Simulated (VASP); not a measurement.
# WS2 in VASP: single point with PBEsol+D4

Aim: the single point of WS2 with PBEsol+D4.

Program: VASP 6.6.1. These are calculated values, not measurements. Logs are shortened: lines on timing, memory, paths and dates and some standing lists are left out, and cuts for length are marked.

## 1. The cell of the first run

The cell holds a slab with vacuum, 3 atoms: a = 3.160 Å, b = 3.160 Å, c = 24.540 Å, α = 90.00°, β = 90.00°, γ = 120.00°.

## 2. Single point, PBEsol+D4

Contents of INCAR:

```
ALGO = Normal
DIPOL = 0.5 0.5 0.376
EDIFF = 1E-6
ENCUT = 400
GGA = PS
GGA_COMPAT = False
IDIPOL = 3
ISIF = 2
ISMEAR = 0
IVDW = 13
LASPH = True
LCHARG = True
LDIPOL = True
LELF = True
LREAL = False
LVACPOTAV = True
LVHAR = True
LWAVE = False
NBANDS = 20
NELM = 120
NELMDL = -8
PREC = Accurate
SIGMA = 0.04
```

Contents of KPOINTS:

```
k-points
0
Gamma
  12 12 1
```

Contents of POSCAR:

```
WS2
1.0
    3.1599507219      0.0000000000      0.0000000000
   -1.5799753610      2.7365975998      0.0000000000
    0.0000000000      0.0000000000     24.5400000000
S W
2 1
Direct
    0.6666666667      0.3333333333      0.3120326337
    0.6666666667      0.3333333333      0.4390481212
    0.3333333333      0.6666666667      0.3756043436
```

Potentials or basis: VASP PAW PBE potentials, release 64 (S, W_sv).

Started as:

```sh
$ cat potpaw_PBE.64/S/POTCAR potpaw_PBE.64/W_sv/POTCAR > POTCAR
$ mpirun -np 1 vasp_std > vasp.out
```

OUTCAR:

```text
EDIFF = 1E-6
   ENCUT = 400
   GGA = PS
   ISIF = 2
   ISMEAR = 0
   IVDW = 13
   LASPH = True
   LREAL = False
   NELM = 120
   NELMDL = -8
   PREC = Accurate

 ion  position               nearest neighbor table
   1  0.667  0.333  0.312-   3 2.40   3 2.40   3 2.40
   2  0.667  0.333  0.439-   3 2.40   3 2.40   3 2.40
   3  0.333  0.667  0.376-   2 2.40   2 2.40   2 2.40   1 2.40   1 2.40   1 2.40

  LATTYP: Found a hexagonal cell.
 ALAT       =     3.1599507219
 C/A-ratio  =     7.7659438895

  Lattice vectors:

 A1 = (   3.1599507219,   0.0000000000,   0.0000000000)
 A2 = (  -1.5799753610,   2.7365975998,   0.0000000000)
 A3 = (   0.0000000000,   0.0000000000,  24.5400000000)

Analysis of symmetry for initial positions (statically):
=====================================================================
 Subroutine PRICEL returns:
 Original cell was already a primitive cell.

 Routine SETGRP: Setting up the symmetry group for a
 hexagonal supercell.

 Subroutine GETGRP returns: Found  6 space group operations
 (whereof  6 operations were pure point group operations)
 out of a pool of 24 trial point group operations.

The static configuration has the point symmetry C_3v.

Analysis of symmetry for dynamics (positions and initial velocities):
=====================================================================
 Subroutine PRICEL returns:
 Original cell was already a primitive cell.

 Routine SETGRP: Setting up the symmetry group for a
 hexagonal supercell.

 Subroutine GETGRP returns: Found  6 space group operations
 (whereof  6 operations were pure point group operations)
 out of a pool of 24 trial point group operations.

The dynamic configuration has the point symmetry C_3v.

 Subroutine INISYM returns: Found  6 space group operations
 (whereof  6 operations are pure point group operations),
 and found     1 'primitive' translations

----------------------------------------------------------------------------------------

                                     Primitive cell

  volume of cell :     212.2100

  direct lattice vectors                    reciprocal lattice vectors
     3.159950722  0.000000000  0.000000000     0.316460631  0.182708631  0.000000000
    -1.579975361  2.736597600  0.000000000     0.000000000  0.365417261  0.000000000
     0.000000000  0.000000000 24.540000000     0.000000000  0.000000000  0.040749796

  length of vectors
     3.159950722  3.159950722 24.540000000     0.365417261  0.365417261  0.040749796

  position of ions in fractional coordinates (direct lattice)
     0.666666667  0.333333333  0.312032634
     0.666666667  0.333333333  0.439048121
     0.333333333  0.666666667  0.375604344

  ion indices of the primitive-cell ions
   primitive index   ion index
                 1           1
                 2           2
                 3           3

----------------------------------------------------------------------------------------

 KPOINTS: k-points

Automatic generation of k-mesh.
 Grid dimensions read from file:
 generate k-points for:   12   12    1

 Generating k-lattice:

  Cartesian coordinates                     Fractional coordinates (reciprocal lattice)
     0.026371719  0.015225719  0.000000000     0.083333333  0.000000000  0.000000000
     0.000000000  0.030451438  0.000000000     0.000000000  0.083333333  0.000000000
     0.000000000  0.000000000  0.040749796     0.000000000  0.000000000  1.000000000

  Length of vectors
     0.030451438  0.030451438  0.040749796

  Shift w.r.t. Gamma in fractional coordinates (k-lattice)
     0.000000000  0.000000000  0.000000000

 Subroutine IBZKPT returns following result:
 ===========================================

 Found     19 irreducible k-points:

 Following reciprocal coordinates:
            Coordinates               Weight
  0.000000  0.000000  0.000000      1.000000
  0.083333  0.000000  0.000000      6.000000
  0.166667  0.000000  0.000000      6.000000
  0.250000  0.000000  0.000000      6.000000
  0.333333  0.000000  0.000000      6.000000
  0.416667  0.000000  0.000000      6.000000
[... 11 lines left out ...]
  0.333333  0.250000  0.000000     12.000000
  0.333333  0.333333  0.000000      2.000000
   k-points           NKPTS =     19   k-points in BZ     NKDIM =     19   number of bands    NBANDS=     20
   number of dos      NEDOS =    301   number of ions     NIONS =      3
   total plane-waves  NPLWV =  92160
   dimension x,y,z NGX =    24 NGY =   24 NGZ =  160
   dimension x,y,z NGXF=    48 NGYF=   48 NGZF=  320
   ions per type =               2   1
   NGX,Y,Z   is equivalent  to a cutoff of  12.63, 12.63, 10.84 a.u.
   NGXF,Y,Z  is equivalent  to a cutoff of  25.25, 25.25, 21.68 a.u.
 SYSTEM =  unknown system
   PREC   = accura    normal or accurate (medium, high low for compatibility)
   ISTART =      0    job   : 0-new  1-cont  2-samecut
   ICHARG =      2    charge: 1-file 2-atom 10-const
   ISPIN  =      1    spin polarized calculation?
   LNONCOLLINEAR =      F non collinear calculations
   LSORBIT =      F    spin-orbit coupling
   LASPH  =      T    aspherical Exc in radial PAW
   ENCUT  =  400.0 eV  29.40 Ry    5.42 a.u.   5.15  5.15 40.02*2*pi/ulx,y,z
   NELM   =    120;   NELMIN=  2; NELMDL= -8     # of ELM steps
   EDIFF  = 0.1E-05   stopping-criterion for ELM
   LREAL  =      F    real-space projection
   EDIFFG = 0.1E-04   stopping-criterion for IOM
   NSW    =      0    number of steps for IOM
   IBRION =     -1    ionic relax: 0-MD 1-quasi-New 2-CG
   NFREE  =      0    steps in history (QN), initial steepest desc. (CG)
   ISIF   =      2    stress and relaxation
   ISYM   =      2    0-nonsym 1-usesym 2-fastsym
   POTIM  = 0.5000    time-step for ionic-motion
   TEBEG  =    0.0;   TEEND  =   0.0 temperature during run
   PSTRESS=    0.0 pullay stress
   NELECT =      26.0000    total number of electrons
   NUPDOWN=      -1.0000    fix difference up-down
   EMIN   =  10.00;   EMAX   =-10.00  energy-range for DOS
   EFERMI =   0.00;   METHOD = LEGACY
   ISMEAR =     0;   SIGMA  =   0.04  broadening in eV -4-tet -1-fermi 0-gaus
   EFERMI_NEDOS =   21; number of points for ismear=-14 and -15
   IALGO  =     38    algorithm
   IMIX   =      4    mixing-type and parameters
     AMIX     =   0.40;   BMIX     =  1.00
     AMIX_MAG =   1.60;   BMIX_MAG =  1.00
  volume/ion in A,a.u.               =      70.74       477.35
  Fermi-wavevector in a.u.,A,eV,Ry     =   0.813100  1.536536  8.995244  0.661132
  Thomas-Fermi vector in A             =   1.922764
   LORBIT       =      0    0 simple, 1 ext, 2 COOP (PROOUT), +10 PAW based schemes
   GGA     = PS    functional components
   LHFCALC =     F    Hartree Fock is set to
   AEXX    =    0.0000 exact exchange contribution
   IVDW    =    13    specifies the selected vdW correction
   LEPSILON=     F    determine dielectric tensor
   LRPA    =     F    only Hartree local field effects (RPA)
 non-spin polarized calculation
 Gauss-broadening in eV      SIGMA  =   0.04
  energy-cutoff  :      400.00
  volume of cell :      212.21
 maximum number of plane-waves:      3877
 NGX is ok and might be reduce to    24
   NGX = 11   NGY = 11   NGZ = 81

 dipolmoment           0.000000      0.000000     -0.000017 electrons x Angstroem

 number of electron      25.9999997 magnetization

 dipolmoment           0.000000      0.000000      0.000092 electrons x Angstroem

 Free energy of the ion-electron system (eV)
  ---------------------------------------------------
  ext. energy  EPLUGINS =         0.00000000
  ---------------------------------------------------
  free energy    TOTEN  =       -25.24559266 eV

  energy without entropy =      -25.24559266  energy(sigma->0) =      -25.24559266

 E-fermi :  -2.4242     XC(G=0):  -3.1852

 val. band max:       -2.6053764952   @ k =   0.3333   0.3333   0.0000
 cond. band min:      -0.7384344041   @ k =   0.3333   0.3333   0.0000
 fundamental gap:      1.8669420911
 Fermi energy:        -2.4241543507

 k-point     1 :       0.0000    0.0000    0.0000
  band No.  band energies     occupation
      1     -76.5179      2.00000
      2     -40.7857      2.00000
      3     -40.6087      2.00000
      4     -40.6087      2.00000
      5     -17.4612      2.00000
      6     -15.7481      2.00000
[... 12 lines left out ...]
     19       2.8479      0.00000
     20       3.0274      0.00000

 k-point     2 :       0.0833    0.0000    0.0000
  band No.  band energies     occupation
      1     -76.5166      2.00000
      2     -40.7812      2.00000
      3     -40.6338      2.00000
      4     -40.6145      2.00000
      5     -17.3418      2.00000
      6     -15.7052      2.00000
[... 12 lines left out ...]
     19       2.9875      0.00000
     20       3.3242      0.00000

 k-point     3 :       0.1667    0.0000    0.0000
  band No.  band energies     occupation
      1     -76.5132      2.00000
      2     -40.7688      2.00000
      3     -40.7016      2.00000
      4     -40.6303      2.00000
      5     -17.0018      2.00000
      6     -15.5835      2.00000
[... 12 lines left out ...]
     19       3.3933      0.00000
     20       3.8450      0.00000

 k-point     4 :       0.2500    0.0000    0.0000
  band No.  band energies     occupation
      1     -76.5085      2.00000
      2     -40.7930      2.00000
      3     -40.7518      2.00000
      4     -40.6518      2.00000
      5     -16.4960      2.00000
      6     -15.4044      2.00000
[... 314 lines left out ...]
 k-point    18 :       0.3333    0.2500    0.0000
  band No.  band energies     occupation
      1     -76.4974      2.00000
      2     -40.9093      2.00000
      3     -40.8000      2.00000
      4     -40.7116      2.00000
      5     -14.9990      2.00000
      6     -14.8545      2.00000
[... 12 lines left out ...]
     19       5.2139      0.00000
     20       6.5809      0.00000

 k-point    19 :       0.3333    0.3333    0.0000
  band No.  band energies     occupation
      1     -76.4967      2.00000
      2     -40.8808      2.00000
      3     -40.8438      2.00000
      4     -40.7093      2.00000
      5     -14.9008      2.00000
      6     -14.8102      2.00000
[... 12 lines left out ...]
     19       4.5493      0.00000
     20       6.7725      0.00000

------------------------ aborting loop because EDIFF is reached ----------------------------------------

  DFT-D4 for vdW energy calculation

  Edisp (eV):   -0.51642

  FORCE on cell =-STRESS in cart. coord.  units (eV):
  Direction    XX          YY          ZZ          XY          YZ          ZX
  --------------------------------------------------------------------------------------
  -------------------------------------------------------------------------------------
  Total      -0.85516    -0.85516     0.11547     0.00000     0.00000     0.00000
  in kB      -6.45639    -6.45639     0.87180     0.00000     0.00000     0.00000
  external pressure =       -4.01 kB  Pullay stress =        0.00 kB

 VOLUME and BASIS-vectors are now :
 -----------------------------------------------------------------------------
  energy-cutoff  :      400.00
  volume of cell :      212.21
      direct lattice vectors                 reciprocal lattice vectors
     3.159950722  0.000000000  0.000000000     0.316460631  0.182708631  0.000000000
    -1.579975361  2.736597600  0.000000000     0.000000000  0.365417261  0.000000000
     0.000000000  0.000000000 24.540000000     0.000000000  0.000000000  0.040749796

 POSITION                                       TOTAL-FORCE (eV/Angst)
 -----------------------------------------------------------------------------------
      1.57998      0.91220      7.65728        -0.000000      0.000000     -0.016564
      1.57998      0.91220     10.77424        -0.000000     -0.000000      0.069254
     -0.00000      1.82440      9.21733         0.000000      0.000000     -0.052690
 -----------------------------------------------------------------------------------
    total drift:                               -0.000000      0.000000     -0.000141

  FREE ENERGIE OF THE ION-ELECTRON SYSTEM (eV)
  ---------------------------------------------------
  free  energy   TOTEN  =       -25.7620100904 eV

  energy  without entropy=      -25.7620100904  energy(sigma->0) =      -25.76201009

 vacuum level on the upper side and lower side of the slab         3.128         3.126
```

Wall time 2.7 min (1 thread of Intel Xeon 8259CL, shared host); peak memory 0.3 GiB.

Results:

```yaml
Free_energy: -25.7620 eV
Largest_force: 0.069 eV/Å
Band_gap_on_the_k_mesh: 1.87 eV
Dispersion_energy_per_atom: -0.172 eV
```

Forces in eV/Å, atoms in the order of the input:
```
S    0.000  0.000 -0.017
S    0.000  0.000  0.069
W    0.000  0.000 -0.053
```

Caveat: the PAW data sets were made with another functional, which shifts forces and pressure a little; spin-orbit coupling is left out, which moves the levels of the heavy elements.
